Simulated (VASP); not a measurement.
# GaN (P6_3mc) in VASP: single point with PBE

Aim: the single point of GaN with PBE.

Program: VASP 6.6.1. These are calculated values, not measurements. Logs are shortened: lines on timing, memory, paths and dates and some standing lists are left out, and cuts for length are marked.

### Step 1. The cell of the first run

It takes space group P6_3mc (No. 186, hexagonal). Conventional cell: a = 3.219 Å, b = 3.219 Å, c = 5.244 Å, α = 90.00°, β = 90.00°, γ = 120.00°. Within 2.6 Å of Ga (site symmetry 3m) lie 4 N at 1.97 to 1.98 Å. Within 2.6 Å of N (site symmetry 3m) lie 4 Ga at 1.97 to 1.98 Å.

### Step 2. Single point, PBE

Input file INCAR:

```
SYSTEM = GaN
  PREC = Accurate
  ENCUT = 600
  EDIFF = 1E-6
  ISMEAR = 0
  SIGMA = 0.02
  LREAL = .False.
  LASPH = .True.
  NELM = 120
  ALGO = Normal
  ISIF = 2
  LWAVE = .False.
  LCHARG = .False.
  GGA = PE
  NBANDS = 26
  GGA_COMPAT = .False.
```

Input file KPOINTS:

```
Automatic mesh
0
Gamma
  12 12 6
  0 0 0
```

Input file POSCAR:

```
GaN
1.0
    3.2186220964      0.0000000000      0.0000000000
   -1.6093110482      2.7874085006      0.0000000000
    0.0000000000      0.0000000000      5.2435440906
Ga N
2 2
Direct
    0.3333333333      0.6666666667      0.0001330967
    0.6666666667      0.3333333333      0.5001330967
    0.3333333333      0.6666666667      0.3768669033
    0.6666666667      0.3333333333      0.8768669033
```

Potentials or basis: VASP PAW PBE potentials, release 64 (Ga_d, N).

Launch:

```sh
cat potpaw_PBE.64/Ga_d/POTCAR potpaw_PBE.64/N/POTCAR > POTCAR
mpirun -np 1 vasp_std > vasp.out
```

OUTCAR:

```text
SYSTEM = GaN
   PREC = Accurate
   ENCUT = 600
   EDIFF = 1E-6
   ISMEAR = 0
   LREAL = .False.
   LASPH = .True.
   NELM = 120
   ISIF = 2
   GGA = PE

 ion  position               nearest neighbor table
   1  0.333  0.667  0.000-   4 1.97   4 1.97   4 1.97   3 1.98
   2  0.667  0.333  0.500-   3 1.97   3 1.97   3 1.97   4 1.98
   3  0.333  0.667  0.377-   2 1.97   2 1.97   2 1.97   1 1.98
   4  0.667  0.333  0.877-   1 1.97   1 1.97   1 1.97   2 1.98

  LATTYP: Found a hexagonal cell.
 ALAT       =     3.2186220964
 C/A-ratio  =     1.6291269784

  Lattice vectors:

 A1 = (   3.2186220964,   0.0000000000,   0.0000000000)
 A2 = (  -1.6093110482,   2.7874085006,   0.0000000000)
 A3 = (   0.0000000000,   0.0000000000,   5.2435440906)

Analysis of symmetry for initial positions (statically):
=====================================================================
 Subroutine PRICEL returns:
 Original cell was already a primitive cell.

 Routine SETGRP: Setting up the symmetry group for a
 hexagonal supercell.

 Subroutine GETGRP returns: Found 12 space group operations
 (whereof  6 operations were pure point group operations)
 out of a pool of 24 trial point group operations.

The static configuration has the point symmetry C_3v.
 The point group associated with its full space group is C_6v.

Analysis of symmetry for dynamics (positions and initial velocities):
=====================================================================
 Subroutine PRICEL returns:
 Original cell was already a primitive cell.

 Routine SETGRP: Setting up the symmetry group for a
 hexagonal supercell.

 Subroutine GETGRP returns: Found 12 space group operations
 (whereof  6 operations were pure point group operations)
 out of a pool of 24 trial point group operations.

The dynamic configuration has the point symmetry C_3v.
 The point group associated with its full space group is C_6v.

 Subroutine INISYM returns: Found 12 space group operations
 (whereof  6 operations are pure point group operations),
 and found     1 'primitive' translations

----------------------------------------------------------------------------------------

                                     Primitive cell

  volume of cell :      47.0431

  direct lattice vectors                    reciprocal lattice vectors
     3.218622096  0.000000000  0.000000000     0.310691958  0.179378085  0.000000000
    -1.609311048  2.787408501  0.000000000     0.000000000  0.358756171  0.000000000
     0.000000000  0.000000000  5.243544091     0.000000000  0.000000000  0.190710707

  length of vectors
     3.218622096  3.218622096  5.243544091     0.358756171  0.358756171  0.190710707

  position of ions in fractional coordinates (direct lattice)
     0.333333333  0.666666667  0.000133097
     0.666666667  0.333333333  0.500133097
     0.333333333  0.666666667  0.376866903
     0.666666667  0.333333333  0.876866903

  ion indices of the primitive-cell ions
   primitive index   ion index
                 1           1
                 2           2
                 3           3
                 4           4

----------------------------------------------------------------------------------------

 KPOINTS: Automatic mesh

Automatic generation of k-mesh.
 Grid dimensions read from file:
 generate k-points for:   12   12    6

 Generating k-lattice:

  Cartesian coordinates                     Fractional coordinates (reciprocal lattice)
     0.025890996  0.014948174  0.000000000     0.083333333  0.000000000  0.000000000
     0.000000000  0.029896348  0.000000000     0.000000000  0.083333333  0.000000000
     0.000000000  0.000000000  0.031785118     0.000000000  0.000000000  0.166666667

  Length of vectors
     0.029896348  0.029896348  0.031785118

  Shift w.r.t. Gamma in fractional coordinates (k-lattice)
     0.000000000  0.000000000  0.000000000

 Subroutine IBZKPT returns following result:
 ===========================================

 Found     76 irreducible k-points:

 Following reciprocal coordinates:
            Coordinates               Weight
  0.000000  0.000000  0.000000      1.000000
  0.083333  0.000000  0.000000      6.000000
  0.166667  0.000000  0.000000      6.000000
  0.250000  0.000000  0.000000      6.000000
  0.333333  0.000000  0.000000      6.000000
  0.416667  0.000000  0.000000      6.000000
[... 16 lines left out ...]
  0.250000  0.000000  0.166667     12.000000
  0.333333  0.000000  0.166667     12.000000
 [... further k-points ...]
   k-points           NKPTS =     76   k-points in BZ     NKDIM =     76   number of bands    NBANDS=     26
   number of dos      NEDOS =    301   number of ions     NIONS =      4
   total plane-waves  NPLWV =  32928
   dimension x,y,z NGX =    28 NGY =   28 NGZ =   42
   dimension x,y,z NGXF=    56 NGYF=   56 NGZF=   84
   ions per type =               2   2
   NGX,Y,Z   is equivalent  to a cutoff of  14.46, 14.46, 13.32 a.u.
   NGXF,Y,Z  is equivalent  to a cutoff of  28.92, 28.92, 26.63 a.u.
 SYSTEM =  GaN
   PREC   = accura    normal or accurate (medium, high low for compatibility)
   ISTART =      0    job   : 0-new  1-cont  2-samecut
   ICHARG =      2    charge: 1-file 2-atom 10-const
   ISPIN  =      1    spin polarized calculation?
   LNONCOLLINEAR =      F non collinear calculations
   LSORBIT =      F    spin-orbit coupling
   LASPH  =      T    aspherical Exc in radial PAW
   ENCUT  =  600.0 eV  44.10 Ry    6.64 a.u.   6.43  6.43 10.47*2*pi/ulx,y,z
   NELM   =    120;   NELMIN=  2; NELMDL= -5     # of ELM steps
   EDIFF  = 0.1E-05   stopping-criterion for ELM
   LREAL  =      F    real-space projection
   EDIFFG = 0.1E-04   stopping-criterion for IOM
   NSW    =      0    number of steps for IOM
   IBRION =     -1    ionic relax: 0-MD 1-quasi-New 2-CG
   NFREE  =      0    steps in history (QN), initial steepest desc. (CG)
   ISIF   =      2    stress and relaxation
   ISYM   =      2    0-nonsym 1-usesym 2-fastsym
   POTIM  = 0.5000    time-step for ionic-motion
   TEBEG  =    0.0;   TEEND  =   0.0 temperature during run
   PSTRESS=    0.0 pullay stress
   NELECT =      36.0000    total number of electrons
   NUPDOWN=      -1.0000    fix difference up-down
   EMIN   =  10.00;   EMAX   =-10.00  energy-range for DOS
   EFERMI =   0.00;   METHOD = LEGACY
   ISMEAR =     0;   SIGMA  =   0.02  broadening in eV -4-tet -1-fermi 0-gaus
   EFERMI_NEDOS =   21; number of points for ismear=-14 and -15
   IALGO  =     38    algorithm
   IMIX   =      4    mixing-type and parameters
     AMIX     =   0.40;   BMIX     =  1.00
     AMIX_MAG =   1.60;   BMIX_MAG =  1.00
  volume/ion in A,a.u.               =      11.76        79.37
  Fermi-wavevector in a.u.,A,eV,Ry     =   1.497421  2.829715 30.507917  2.242269
  Thomas-Fermi vector in A             =   2.609311
   LORBIT       =      0    0 simple, 1 ext, 2 COOP (PROOUT), +10 PAW based schemes
   GGA     = PE    functional components
   LHFCALC =     F    Hartree Fock is set to
   AEXX    =    0.0000 exact exchange contribution
   IVDW    =     0    specifies the selected vdW correction
   LEPSILON=     F    determine dielectric tensor
   LRPA    =     F    only Hartree local field effects (RPA)
 non-spin polarized calculation
 Gauss-broadening in eV      SIGMA  =   0.02
  energy-cutoff  :      600.00
  volume of cell :       47.04
 maximum number of plane-waves:      1591
 NGX is ok and might be reduce to    28

 number of electron      36.0000003 magnetization

 Free energy of the ion-electron system (eV)
  ---------------------------------------------------
  ext. energy  EPLUGINS =         0.00000000
  ---------------------------------------------------
  free energy    TOTEN  =       -24.33085672 eV

  energy without entropy =      -24.33085672  energy(sigma->0) =      -24.33085672

 E-fermi :   5.1519     XC(G=0): -11.5139

 val. band max:        5.0062190242   @ k =   0.0000   0.0000   0.0000
 cond. band min:       6.7206815621   @ k =   0.0000   0.0000   0.0000
 fundamental gap:      1.7144625379
 Fermi energy:         5.1519129003

 k-point     1 :       0.0000    0.0000    0.0000
  band No.  band energies     occupation
      1     -10.7278      2.00000
      2      -9.9053      2.00000
      3      -8.4145      2.00000
      4      -8.4002      2.00000
      5      -8.4002      2.00000
      6      -8.3444      2.00000
[... 18 lines left out ...]
     25      16.4924      0.00000
     26      16.4924      0.00000

 k-point     2 :       0.0833    0.0000    0.0000
  band No.  band energies     occupation
      1     -10.6635      2.00000
      2      -9.8896      2.00000
      3      -8.4087      2.00000
      4      -8.3909      2.00000
      5      -8.3765      2.00000
      6      -8.3372      2.00000
[... 18 lines left out ...]
     25      16.1475      0.00000
     26      16.6415      0.00000

 k-point     3 :       0.1667    0.0000    0.0000
  band No.  band energies     occupation
      1     -10.4898      2.00000
      2      -9.8513      2.00000
      3      -8.3864      2.00000
      4      -8.3684      2.00000
      5      -8.3230      2.00000
      6      -8.2976      2.00000
[... 18 lines left out ...]
     25      16.1619      0.00000
     26      16.9939      0.00000

 k-point     4 :       0.2500    0.0000    0.0000
  band No.  band energies     occupation
      1     -10.2649      2.00000
      2      -9.8096      2.00000
      3      -8.3633      2.00000
      4      -8.3460      2.00000
      5      -8.2845      2.00000
      6      -8.2511      2.00000
[... 18 lines left out ...]
     25      16.2677      0.00000
     26      17.4611      0.00000

 k-point     5 :       0.3333    0.0000    0.0000
  band No.  band energies     occupation
      1     -10.0681      2.00000
      2      -9.7797      2.00000
      3      -8.3510      2.00000
      4      -8.3348      2.00000
      5      -8.2577      2.00000
      6      -8.2063      2.00000
[... 18 lines left out ...]
     25      16.4566      0.00000
     26      17.8915      0.00000

 k-point     6 :       0.4167    0.0000    0.0000
  band No.  band energies     occupation
      1      -9.9497      2.00000
      2      -9.7645      2.00000
      3      -8.3509      2.00000
      4      -8.3325      2.00000
      5      -8.2474      2.00000
      6      -8.2019      2.00000
[... 427 lines left out ...]
 k-point    21 :       0.0833    0.0000    0.1667
  band No.  band energies     occupation
      1     -10.5902      2.00000
      2      -9.9128      2.00000
      3      -8.3997      2.00000
      4      -8.3892      2.00000
      5      -8.3613      2.00000
      6      -8.3424      2.00000
[... 18 lines left out ...]
     25      16.0039      0.00000
     26      16.4098      0.00000

 k-point    22 :       0.1667    0.0000    0.1667
  band No.  band energies     occupation
      1     -10.4249      2.00000
      2      -9.8681      2.00000
      3      -8.3828      2.00000
      4      -8.3653      2.00000
      5      -8.3274      2.00000
      6      -8.3039      2.00000
[... 18 lines left out ...]
     25      15.7759      0.00000
     26      16.7951      0.00000

 k-point    23 :       0.2500    0.0000    0.1667
  band No.  band energies     occupation
      1     -10.2137      2.00000
      2      -9.8190      2.00000
      3      -8.3635      2.00000
      4      -8.3402      2.00000
      5      -8.2966      2.00000
      6      -8.2578      2.00000
[... 18 lines left out ...]
     25      15.9114      0.00000
     26      17.3021      0.00000

 k-point    24 :       0.3333    0.0000    0.1667
  band No.  band energies     occupation
      1     -10.0321      2.00000
      2      -9.7831      2.00000
      3      -8.3549      2.00000
      4      -8.3257      2.00000
      5      -8.2717      2.00000
      6      -8.2137      2.00000
[... 18 lines left out ...]
     25      16.1654      0.00000
     26      17.8765      0.00000

 [... further k-points ...]

------------------------ aborting loop because EDIFF is reached ----------------------------------------

  FORCE on cell =-STRESS in cart. coord.  units (eV):
  Direction    XX          YY          ZZ          XY          YZ          ZX
  --------------------------------------------------------------------------------------
  -------------------------------------------------------------------------------------
  Total       -0.0128018     -0.0128018     -0.0029984      0.0000000      0.0000000      0.0000000
  in kB       -0.4360013     -0.4360013     -0.1021179      0.0000000      0.0000000      0.0000000
  external PRESSURE =      -0.3247068 kB  Pullay stress =       0.0000000 kB

 VOLUME and BASIS-vectors are now :
 -----------------------------------------------------------------------------
  energy-cutoff  :      600.00
  volume of cell :       47.04
      direct lattice vectors                 reciprocal lattice vectors
     3.218622096  0.000000000  0.000000000     0.310691958  0.179378085  0.000000000
    -1.609311048  2.787408501  0.000000000     0.000000000  0.358756171  0.000000000
     0.000000000  0.000000000  5.243544091     0.000000000  0.000000000  0.190710707

 POSITION                                       TOTAL-FORCE (eV/Angst)
 -----------------------------------------------------------------------------------
     -0.00000      1.85827      0.00070        -0.000000     -0.000000      0.000206
      1.60931      0.92914      2.62247         0.000000      0.000000      0.000206
     -0.00000      1.85827      1.97612        -0.000000      0.000000     -0.000206
      1.60931      0.92914      4.59789         0.000000     -0.000000     -0.000206
 -----------------------------------------------------------------------------------
    total drift:                                0.000000      0.000001     -0.000066

  FREE ENERGIE OF THE ION-ELECTRON SYSTEM (eV)
  ---------------------------------------------------
  free  energy   TOTEN  =       -24.3308567214 eV

  energy  without entropy=      -24.3308567214  energy(sigma->0) =      -24.33085672
```

It took 2.5 min on 1 thread of Intel Xeon 8481C, shared host; peak memory 0.24 GiB.

What came out:

* Free energy: -24.3309 eV
* Pressure: 0.0 GPa
* Band gap on the k mesh: 1.71 eV
